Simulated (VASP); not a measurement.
Set up this calculation in VASP 6.6.1, as the native input.

```
Task                   : single point
Functional             : PBE
Potentials or basis    : VASP PAW PBE potentials, release 64 (Pt)
Cutoff                 : 400 eV
k mesh                 : 6 × 6 × 1
Occupations            : gaussian, width 0.1 eV
Spin                   : collinear spin
Starting moments       : [2.0] μB
Dipole correction      : yes
Further INCAR settings : ALGO = Normal; EDIFF = 1e-06; NBANDS = 15; NELMDL = -8
```

The structure of Pt lies in POSCAR:

```
Pt
1.0
    4.8601345700      0.0000000000      0.0000000000
   -1.6200448600      4.5821788100      0.0000000000
    0.0000000000      0.0000000000     24.5282834651
Pt
1
Direct
    0.0000000000      0.0000000000      0.6383956828
```

One way to write it, as run:

INCAR

```
SYSTEM = Pt
PREC = Accurate
ENCUT = 400
EDIFF = 1E-6
ISMEAR = 0
SIGMA = 0.1
LREAL = .False.
LASPH = .True.
NELM = 200
ALGO = Normal
ISIF = 2
LWAVE = .False.
LCHARG = .False.
ISPIN = 2
MAGMOM = 2
LORBIT = 11
LMAXMIX = 4
LDIPOL = .True.
IDIPOL = 3
DIPOL = 0.5 0.5 0.638
GGA = PE
NBANDS = 15
GGA_COMPAT = .False.
NELMDL = -8
```

KPOINTS

```
Automatic mesh
0
Gamma
  6 6 1
  0 0 0
```

Potentials or basis: VASP PAW PBE potentials, release 64 (Pt).

Run with:

```console
$ cat potpaw_PBE.64/Pt/POTCAR > POTCAR
$ mpirun -np 1 vasp_std > vasp.out
```

It gave:

| Property | Result |
| --- | --- |
| Net moment | 1.80 μB per cell |
| Site moments | Pt +1.34 μB |
| Valence electrons inside the program's atomic spheres | Pt 8.64 |

It took 9.1 min on 1 thread of Intel Xeon 8481C, on a shared host, peak memory 0.56 GiB.
